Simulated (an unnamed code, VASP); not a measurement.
**Two plane-wave programs on NaI**

INCAR

```
SYSTEM = NaI
PREC     = Accurate       ! precision mode
ENCUT    = 520            ! plane-wave cutoff, eV
EDIFF    = 1E-6           ! SCF threshold, eV
ISMEAR   = 0              ! smearing method
SIGMA    = 0.1            ! smearing width, eV
LREAL    = .FALSE.        ! projectors in reciprocal space
LASPH    = .TRUE.         ! aspherical terms in the spheres
NELM     = 80             ! most SCF steps
ALGO     = Normal         ! electronic algorithm
ISIF     = 2              ! what is computed and relaxed
LWAVE    = .FALSE.        ! write WAVECAR
LCHARG   = .FALSE.        ! write CHGCAR
GGA      = PS             ! functional
NBANDS   = 22             ! bands
```

Contents of KPOINTS:

```
regular mesh
0
G
  6 6 4
  0 0 0
```

The input POSCAR:

```
NaI
1.0
    4.4449039080      0.0000000000      0.0000000000
   -2.2224519540      3.8493997017      0.0000000000
    0.0000000000      0.0000000000      7.2354487930
Na I
2 2
Direct
    0.0000000000      0.0000000000      0.5000000000
    0.0000000000      0.0000000000      0.0000000000
    0.3333333333      0.6666666667      0.2500000000
    0.6666666667      0.3333333333      0.7500000000
```

Input for the unnamed code:

```yaml
crystal:
  lattice:
    - [4.444903908, 0.0, 0.0]
    - [-2.222451954, 3.8493997017, 0.0]
    - [0.0, 0.0, 7.235448793]
  atoms:
    - { symbol: Na, position: [0.0, 0.0, 0.5] }
    - { symbol: Na, position: [0.0, 0.0, 0.0] }
    - { symbol: I, position: [0.3333333333, 0.6666666667, 0.25] }
    - { symbol: I, position: [0.6666666667, 0.3333333333, 0.75] }
basis:
  ecutwfc: 420
kpoints:
  mp_grid: { grid: [6, 6, 4] }
hamiltonian:
  xc: pbesol
scf:
  occupations: { method: gaussian, width: 0.1 }
output:
  forces: true
  stress: true
  eigenvalues: true
```

Alike in both runs: task single point; functional PBEsol; k mesh 6 × 6 × 4; occupations gaussian, width 0.1 eV; no spin polarisation.

```csv
,VASP,unnamed code
version,VASP 6.6.1,unnamed code
potentials or method,"VASP PAW PBE potentials, release 64 (Na_pv, I), cutoff 520 eV","scalar-relativistic, plane waves, PAW"
valence electrons in the cell,28,52
```

The unnamed code gave:

```
gap on the k mesh at the Fermi level (eV)                     : 3.72
least direct gap on the mesh (eV)                             : 3.72
pressure (GPa)                                                : 1.2
traceless stress, the component that is largest in VASP (GPa) : 0.69
```

Q: Which values does VASP return?

A: gap on the k mesh at the Fermi level (eV): 3.72; least direct gap on the mesh (eV): 3.72; pressure (GPa): 1.3; traceless stress, the component that is largest in VASP (GPa): 0.69.

VASP's potentials were made for PBE, not for PBEsol. With one functional, cell and mesh, what is left measures potentials, basis and numerics. VASP's potentials hold 28 valence electrons a cell and the unnamed code's 52, so a difference there can come from the potentials and not from the codes.

Neither program's run includes spin-orbit coupling.

Run times:

|  | unnamed code | VASP |
| --- | --- | --- |
| wall time | 4.6 s | not given |
| run on | 1 thread | 1 core |
| processor | Arm Neoverse V1 | Intel Xeon Platinum 8259CL (Skylake/Cascade Lake) |
| launch command | `dft run input.yaml --threads 1 --pin off --max-ram 2560MiB --backend cpu --events-out ev --progress --plain --runs-dir out` | `mpirun -np 1 vasp_std > vasp.out` |

Each run was timed once on a host shared with other jobs, which can slow it. A time includes anything else that the run computed. The unnamed code was a development build. These times show the scale of the cost.
